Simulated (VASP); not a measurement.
# CdS (P6_3mc) in VASP: further runs

The runs below take CdS through single point, relaxation of shape and atoms at fixed volume, with PBE.

Everything below comes from runs of VASP 6.6.1. Logs are shortened: lines on timing, memory, paths and dates and some standing lists are left out, and cuts for length are marked.

**1. The cell of the first run**

Symmetry: P6_3mc, No. 186, hexagonal system. The conventional cell has a = 4.145 Å, b = 4.145 Å, c = 6.752 Å, α = 90.00°, β = 90.00°, γ = 120.00°. Within 3.3 Å of Cd (site symmetry 3m) lie 4 S at 2.54 Å. S (site symmetry 3m) has 4 Cd at 2.54 Å within 3.3 Å.

**2. Single point, PBE**

Input file INCAR:

```
PREC = Accurate
ENCUT = 520
EDIFF = 1E-6
ISMEAR = 0
SIGMA = 0.05
LREAL = False
LASPH = True
NELM = 80
ALGO = Normal
ISIF = 2
LWAVE = False
LCHARG = True
GGA = PE
LELF = True
LVHAR = True
NBANDS = 26
```

Input file KPOINTS:

```
Automatic mesh
0
Gamma
  8 8 4
```

Input file POSCAR:

```
CdS
1.0
    4.1453006366      0.0000000000      0.0000000000
   -2.0726503183      3.5899356576      0.0000000000
    0.0000000000      0.0000000000      6.7522835993
Cd S
2 2
Direct
    0.3333333333      0.6666666667     -0.0005872953
    0.6666666667      0.3333333333      0.4994127047
    0.3333333333      0.6666666667      0.3755872953
    0.6666666667      0.3333333333      0.8755872953
```

Potentials or basis: VASP PAW PBE potentials, release 64 (Cd, S).

Launch:

```console
$ cat potpaw_PBE.64/Cd/POTCAR potpaw_PBE.64/S/POTCAR > POTCAR
$ mpirun -np 1 vasp_std > vasp.out
```

OUTCAR:

```text
PREC = Accurate
   ENCUT = 520
   EDIFF = 1E-6
   ISMEAR = 0
   LREAL = False
   LASPH = True
   NELM = 80
   ISIF = 2
   GGA = PE

 ion  position               nearest neighbor table
   1  0.333  0.667  0.999-   4 2.54   4 2.54   4 2.54   3 2.54
   2  0.667  0.333  0.499-   3 2.54   3 2.54   3 2.54   4 2.54
   3  0.333  0.667  0.376-   2 2.54   2 2.54   2 2.54   1 2.54
   4  0.667  0.333  0.876-   1 2.54   1 2.54   1 2.54   2 2.54

  LATTYP: Found a hexagonal cell.
 ALAT       =     4.1453006366
 C/A-ratio  =     1.6289008184

  Lattice vectors:

 A1 = (   4.1453006366,   0.0000000000,   0.0000000000)
 A2 = (  -2.0726503183,   3.5899356576,   0.0000000000)
 A3 = (   0.0000000000,   0.0000000000,   6.7522835993)

Analysis of symmetry for initial positions (statically):
=====================================================================
 Subroutine PRICEL returns:
 Original cell was already a primitive cell.

 Routine SETGRP: Setting up the symmetry group for a
 hexagonal supercell.

 Subroutine GETGRP returns: Found 12 space group operations
 (whereof  6 operations were pure point group operations)
 out of a pool of 24 trial point group operations.

The static configuration has the point symmetry C_3v.
 The point group associated with its full space group is C_6v.

Analysis of symmetry for dynamics (positions and initial velocities):
=====================================================================
 Subroutine PRICEL returns:
 Original cell was already a primitive cell.

 Routine SETGRP: Setting up the symmetry group for a
 hexagonal supercell.

 Subroutine GETGRP returns: Found 12 space group operations
 (whereof  6 operations were pure point group operations)
 out of a pool of 24 trial point group operations.

The dynamic configuration has the point symmetry C_3v.
 The point group associated with its full space group is C_6v.

 Subroutine INISYM returns: Found 12 space group operations
 (whereof  6 operations are pure point group operations),
 and found     1 'primitive' translations

----------------------------------------------------------------------------------------

                                     Primitive cell

  volume of cell :     100.4832

  direct lattice vectors                    reciprocal lattice vectors
     4.145300637  0.000000000  0.000000000     0.241237027  0.139278262  0.000000000
[... 90 lines left out ...]
   EDIFF  = 0.1E-05   stopping-criterion for ELM
   LREAL  =      F    real-space projection
   EDIFFG = 0.1E-04   stopping-criterion for IOM
   NSW    =      0    number of steps for IOM
   IBRION =     -1    ionic relax: 0-MD 1-quasi-New 2-CG
   NFREE  =      0    steps in history (QN), initial steepest desc. (CG)
   ISIF   =      2    stress and relaxation
   ISYM   =      2    0-nonsym 1-usesym 2-fastsym
   POTIM  = 0.5000    time-step for ionic-motion
   TEBEG  =    0.0;   TEEND  =   0.0 temperature during run
   PSTRESS=    0.0 pullay stress
   NELECT =      36.0000    total number of electrons
   NUPDOWN=      -1.0000    fix difference up-down
   EMIN   =  10.00;   EMAX   =-10.00  energy-range for DOS
   EFERMI =   0.00;   METHOD = LEGACY
   ISMEAR =     0;   SIGMA  =   0.05  broadening in eV -4-tet -1-fermi 0-gaus
   EFERMI_NEDOS =   21; number of points for ismear=-14 and -15
   IALGO  =     38    algorithm
   IMIX   =      4    mixing-type and parameters
     AMIX     =   0.40;   BMIX     =  1.00
     AMIX_MAG =   1.60;   BMIX_MAG =  1.00
  volume/ion in A,a.u.               =      25.12       169.52
  Fermi-wavevector in a.u.,A,eV,Ry     =   1.162727  2.197236 18.394190  1.351935
  Thomas-Fermi vector in A             =   2.299285
   LORBIT       =      0    0 simple, 1 ext, 2 COOP (PROOUT), +10 PAW based schemes
   GGA     = PE    functional components
   LHFCALC =     F    Hartree Fock is set to
   AEXX    =    0.0000 exact exchange contribution
   IVDW    =     0    specifies the selected vdW correction
   LEPSILON=     F    determine dielectric tensor
   LRPA    =     F    only Hartree local field effects (RPA)
 non-spin polarized calculation
 Gauss-broadening in eV      SIGMA  =   0.05
  energy-cutoff  :      520.00
  volume of cell :      100.48
 maximum number of plane-waves:      2738
 NGX is ok and might be reduce to    32

 number of electron      35.9999995 magnetization

 Free energy of the ion-electron system (eV)
  ---------------------------------------------------
  ext. energy  EPLUGINS =         0.00000000
  ---------------------------------------------------
  free energy    TOTEN  =       -12.26866318 eV

  energy without entropy =      -12.26866318  energy(sigma->0) =      -12.26866318

 E-fermi :   1.4466     XC(G=0):  -9.0853

 val. band max:        1.2071534287   @ k =   0.0000   0.0000   0.0000
 cond. band min:       2.4038967703   @ k =   0.0000   0.0000   0.0000
 fundamental gap:      1.1967433416
 Fermi energy:         1.4466432408

 k-point     1 :       0.0000    0.0000    0.0000
  band No.  band energies     occupation
      1     -11.0912      2.00000
      2     -10.6713      2.00000
      3      -6.4586      2.00000
      4      -6.4504      2.00000
      5      -6.4504      2.00000
      6      -6.3682      2.00000
[... 685 lines left out ...]
     25       9.4873      0.00000
     26       9.4873      0.00000

 [... further k-points ...]

------------------------ aborting loop because EDIFF is reached ----------------------------------------

  FORCE on cell =-STRESS in cart. coord.  units (eV):
  Direction    XX          YY          ZZ          XY          YZ          ZX
  --------------------------------------------------------------------------------------
  -------------------------------------------------------------------------------------
  Total        1.5096453      1.5096453      1.5037837      0.0000000      0.0000000      0.0000000
  in kB       24.0708883     24.0708883     23.9774273      0.0000000      0.0000000      0.0000000
  external PRESSURE =      24.0397346 kB  Pullay stress =       0.0000000 kB

 VOLUME and BASIS-vectors are now :
 -----------------------------------------------------------------------------
  energy-cutoff  :      520.00
  volume of cell :      100.48
      direct lattice vectors                 reciprocal lattice vectors
     4.145300637  0.000000000  0.000000000     0.241237027  0.139278262  0.000000000
    -2.072650318  3.589935658  0.000000000     0.000000000  0.278556525  0.000000000
     0.000000000  0.000000000  6.752283599     0.000000000  0.000000000  0.148098045

 POSITION                                       TOTAL-FORCE (eV/Angst)
 -----------------------------------------------------------------------------------
     -0.00000      2.39329      6.74832         0.000000      0.000000     -0.002472
      2.07265      1.19665      3.37218        -0.000000     -0.000000     -0.002472
     -0.00000      2.39329      2.53607        -0.000000     -0.000000      0.002472
      2.07265      1.19665      5.91221         0.000000      0.000000      0.002472
 -----------------------------------------------------------------------------------
    total drift:                               -0.000000     -0.000000     -0.000966

  FREE ENERGIE OF THE ION-ELECTRON SYSTEM (eV)
  ---------------------------------------------------
  free  energy   TOTEN  =       -12.2686631824 eV

  energy  without entropy=      -12.2686631824  energy(sigma->0) =      -12.26866318
```

stdout:

```text
POSCAR found type information on POSCAR CdS
 POSCAR found :  2 types and       4 ions
 scaLAPACK will be used
 LDA part: xc-table for (Slater+PW92), standard interpolation
 POSCAR, INCAR and KPOINTS ok, starting setup
 FFT: planning ... GRIDC
 FFT: planning ... GRID_SOFT
 FFT: planning ... GRID
 WAVECAR not read
 entering main loop
```

Wall time 33 s (1 thread of Intel Xeon 6975P-C (Granite Rapids), shared host); peak memory 0.25 GiB.

Results:

```
Free energy            : -12.2687 eV
Pressure               : 2.4 GPa
Band gap on the k mesh : 1.20 eV
```

Forces in eV/Å, atoms in the order of the input:
```
Cd   0.000  0.000 -0.002
Cd   0.000  0.000 -0.002
S    0.000  0.000  0.002
S    0.000  0.000  0.002
```

PBE gaps usually lie below the measured ones, often by a third to a half.

**3. Relaxation of shape and atoms at fixed volume, PBE**

Input file INCAR:

```
SYSTEM = CdS
ALGO = Normal ; EDIFF = 1E-6
EDIFFG = -0.01 ; ENCUT = 600
GGA = PE ; IBRION = 2
ISIF = 4 ; ISMEAR = 0
LASPH = .TRUE. ; LCHARG = .FALSE.
LREAL = .FALSE. ; LWAVE = .FALSE.
NELM = 80 ; NSW = 60
PREC = Accurate ; SIGMA = 0.05
```

Input file KPOINTS:

```
k-points
0
G
  8 8 4
  0 0 0
```

Input file POSCAR:

```
CdS
1.0
    4.1500000000      0.0000000000      0.0000000000
   -2.0750000000      3.5940054257      0.0000000000
    0.0000000000      0.0000000000      6.7370000000
Cd S
2 2
Direct
    0.3333333333      0.6666666667      0.0000000000
    0.6666666667      0.3333333333      0.5000000000
    0.3333333333      0.6666666667      0.3750000000
    0.6666666667      0.3333333333      0.8750000000
```

Potentials or basis: VASP PAW PBE potentials, release 64 (Cd, S).

Launch:

```console
$ cat potpaw_PBE.64/Cd/POTCAR potpaw_PBE.64/S/POTCAR > POTCAR
$ mpirun -np 1 vasp_std > vasp.out
```

Run time: 74 s. Hardware: 1 thread of Intel Xeon 6975P-C (Granite Rapids), shared host; peak memory 0.29 GiB.

Results (log left out):

| Property | Result |
| --- | --- |
| Free energy | -12.2684 eV |
| Energy gained by relaxing | 0.2 meV/atom |
| Ionic steps | 3 |
| Pressure after relaxing | 2.4 GPa |
| Largest force after relaxing | 0.005 eV/Å |
| Band gap on the k mesh | 1.20 eV |

Forces in eV/Å, atoms in the order of the input:
```
Cd   0.000  0.000 -0.005
Cd   0.000  0.000 -0.005
S    0.000  0.000  0.005
S    0.000  0.000  0.005
```

The path:
```
step  energy change (eV)  largest force (eV/Å)  pressure (GPa)  volume (Å³)
   1              0.0000                0.0695            2.38       100.48
   2             -0.0010                0.0045            2.38       100.48
   3             -0.0010                0.0051            2.38       100.48
```

Final structure:
```xyz
4
Lattice="4.1440 0.0000 0.0000 -2.0720 3.5888 0.0000 0.0000 0.0000 6.7566" Properties=species:S:1:pos:R:3 pbc="T T T"
Cd    0.0000    2.3925    6.7537
Cd    2.0720    1.1963    3.3754
S     0.0000    2.3925    2.5367
S     2.0720    1.1963    5.9150
```

Levels at points of the mesh, in eV from the valence-band top:
```tsv
k point	band 14	band 15	band 16	band 17	band 18	band 19	band 20	band 21	band 22
(0.00, 0.00, 0.00)	-0.74	-0.74	-0.05	0.00	0.00	1.19	2.80	6.49	6.49
(0.50, 0.00, 0.00)	-3.49	-2.61	-1.84	-1.28	-0.74	3.70	3.89	5.10	6.37
(0.00, 0.00, 0.50)	-2.46	-0.38	-0.38	-0.38	-0.38	2.84	2.84	6.17	6.17
(0.50, 0.00, 0.50)	-4.09	-1.32	-1.32	-1.32	-1.32	3.47	3.47	5.37	5.37
```

**4. Single point, PBE**

Input file INCAR:

```
PREC     = Accurate       # precision mode
ENCUT    = 520            # plane-wave cutoff, eV
EDIFF    = 1E-6           # SCF threshold, eV
ISMEAR   = 0              # smearing method
SIGMA    = 0.01           # smearing width, eV
LREAL    = F              # projectors in reciprocal space
LASPH    = T              # aspherical terms in the spheres
NELM     = 60             # most SCF steps
ALGO     = Normal         # electronic algorithm
ISIF     = 2              # what is computed and relaxed
LWAVE    = F              # write WAVECAR
LCHARG   = T              # write CHGCAR
GGA      = PE             # functional
LELF     = T              # ELF
LVHAR    = T            
NBANDS   = 66             # bands
```

Input file KPOINTS:

```
regular mesh
0
Gamma
  4 4 4
```

Input file POSCAR:

```
CdS
1.0
    6.2179509549      3.5899356576      0.0000000000
   -6.2179509549      3.5899356576      0.0000000000
    0.0000000000      0.0000000000      6.7522835993
Cd S
6 6
Direct
    0.3333333333      0.3333333333      0.9994127047
    0.3333333333      1.0000000000      0.4994127047
    0.6666666667      1.0000000000      0.9994127047
    0.6666666667      0.6666666667      0.4994127047
    0.0000000000      0.6666666667      0.9994127047
    0.0000000000      0.3333333333      0.4994127047
    0.3333333333      0.3333333333      0.3755872953
    0.3333333333      1.0000000000      0.8755872953
    0.6666666667      1.0000000000      0.3755872953
    0.6666666667      0.6666666667      0.8755872953
    0.0000000000      0.6666666667      0.3755872953
    0.0000000000      0.3333333333      0.8755872953
```

Launch:

```console
$ cat potpaw_PBE.64/Cd/POTCAR potpaw_PBE.64/S/POTCAR > POTCAR
$ mpirun -np 1 vasp_std > vasp.out
```

Run time: 3.6 min. Hardware: 1 thread of Intel Xeon 6975P-C (Granite Rapids), shared host; peak memory 0.44 GiB.

The run converged. Its results:

```
Free energy            : -36.8055 eV
Pressure               : 2.4 GPa
Band gap on the k mesh : 1.20 eV
```

Forces on the atoms (eV/Å):
```
Cd   0.000  0.000 -0.002
Cd   0.000  0.000 -0.002
Cd   0.000  0.000 -0.002
Cd   0.000  0.000 -0.002
Cd   0.000  0.000 -0.002
Cd   0.000  0.000 -0.002
S    0.000  0.000  0.002
S    0.000  0.000  0.002
S    0.000  0.000  0.002
S    0.000  0.000  0.002
S    0.000  0.000  0.002
S    0.000  0.000  0.002
```

Levels at points of the mesh, in eV from the valence-band top:
```tsv
k point	band 50	band 51	band 52	band 53	band 54	band 55	band 56	band 57	band 58	band 59
(0.00, 0.00, 0.00)	-0.74	-0.74	-0.05	0.00	0.00	1.20	2.79	4.67	4.67	5.08
(0.50, 0.00, 0.00)	-0.74	-0.66	-0.66	-0.61	-0.61	3.39	3.39	3.70	3.89	4.53
(0.00, 0.00, 0.50)	-1.11	-0.38	-0.38	-0.38	-0.38	2.84	2.84	4.38	4.38	4.38
(0.50, 0.00, 0.50)	-1.31	-1.17	-1.17	-1.17	-1.17	3.48	3.48	4.14	4.14	4.14
```

**5. The runs side by side**

| task | cell | k mesh | cutoff (eV) | smearing | gap on the mesh (eV) | pressure (GPa) |
| --- | --- | --- | --- | --- | --- | --- |
| single point | a = 4.145, b = 4.145, c = 6.752 Å, angles 90.0, 90.0, 120.0°, 4 atoms, atomic positions A | 8 × 8 × 4 | 520 | gaussian 0.05 eV | 1.20 | 2.4 |
| relaxation of shape and atoms at fixed volume | relaxed from a = 4.150, b = 4.150, c = 6.737 Å, angles 90.0, 90.0, 120.0°, 4 atoms, atomic positions B | 8 × 8 × 4 | 600 | gaussian 0.05 eV | 1.20 | 2.4 |
| single point | a = 7.180, b = 7.180, c = 6.752 Å, angles 90.0, 90.0, 120.0°, 12 atoms, atomic positions C | 4 × 4 × 4 | 520 | gaussian 0.01 eV | 1.20 | 2.4 |

Alike in all rows: level PBE; potentials or basis VASP PAW PBE potentials, release 64 (Cd, S); no spin polarisation.

Absolute energies hang on the potentials; compare differences alone.
